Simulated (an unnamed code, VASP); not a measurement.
## SnGe2 in VASP and in the unnamed code

```
Sn Ge
1.0
     0.00000    5.11197    4.37399
     2.83889    0.00000    4.37399
     2.83889    5.11197    0.00000
Sn Ge
2 4
Direct
  0.00000 0.00000 0.00000
  0.25000 0.25000 0.25000
  0.65555 0.65555 0.34445
  0.34445 0.34445 0.65555
  0.59445 0.59445 0.90555
  0.90555 0.90555 0.59445
```

Alike in both runs: task relaxation of cell and atoms; functional PBEsol; k mesh 8 × 8 × 8; occupations gaussian, width 0.1 eV; no spin polarisation.

|  | VASP | unnamed code |
| --- | --- | --- |
| version | VASP 6.6.1 | unnamed code |
| potentials or method | VASP PAW PBE potentials, release 64 (Sn_d, Ge_d) | scalar-relativistic, plane waves, PAW |
| plane-wave cutoff (eV) | 600 | 420 |
| valence electrons in the cell | 84 | 84 |

|  | VASP | unnamed code | unnamed code less VASP |
| --- | --- | --- | --- |
| gap on the k mesh at the Fermi level, each at its own relaxed structure (eV) | none | none | - |
| relaxed volume (Å³/atom) | 21.13 | 21.15 | +0.020 |
| relaxed length of the cell vector where the two differ most in proportion (Å) | 6.727 | 6.731 | +0.0032 |

VASP's potentials were made for PBE, not for PBEsol. A gap of «none» marks a metal or a gap that the smearing closes.

Cost of the runs:

|  | VASP | unnamed code |
| --- | --- | --- |
| wall time | not given | 149 s |
| run on | 1 core | 1 thread |
| processor | virtual AMD Turin | Intel Xeon Platinum 8375C (Ice Lake) |
| launch command | `mpirun -np 1 vasp_std > vasp.out` | `dft run input.yaml --threads 1 --pin off --max-ram 2560MiB --backend cpu --events-out ev --progress --plain --runs-dir out` |

Each time is that of a single run on a host shared with other jobs, which can slow it. The unnamed code's time covers its whole relaxation, of 4 steps. The unnamed code was a development build. These times show the scale of the cost.
